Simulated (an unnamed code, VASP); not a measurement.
**SiPb in VASP and in the unnamed code**

```
CELL_PARAMETERS angstrom
0.00000 2.91110 2.91110
2.91110 0.00000 2.91110
2.91110 2.91110 0.00000
ATOMIC_POSITIONS crystal
Pb 0.00000 0.00000 0.00000
Si 0.50000 0.50000 0.50000
```

Change from the starting cell: volume scaled by 0.98.

Alike in both runs: task single point; functional PBE; k mesh 13 × 13 × 13; occupations fermi-dirac, width 0.05 eV; no spin polarisation.

|  | VASP | unnamed code |
| --- | --- | --- |
| version | VASP 6.6.1 | unnamed code |
| potentials or method | VASP PAW PBE potentials, release 64 (Pb_d, Si), cutoff 520 eV | all-electron LAPW, scalar-relativistic |

```csv
,VASP,unnamed code,unnamed code less VASP
pressure (GPa),1.0,1.1,+0.05
```

The unnamed code ran all-electron here, and VASP with PAW potentials.

Neither program's run includes spin-orbit coupling.

Cost of the runs:

- unnamed code: 18 s of wall time on 1 thread (processor not recorded), started by `dft run input.yaml --threads 1 --pin off --max-ram 2048MiB --backend cpu --events-out ev --progress --plain --runs-dir out`.

Each time is that of a single run on a shared host, so it is rough. A time includes anything else that the run computed. The unnamed code was a development build.
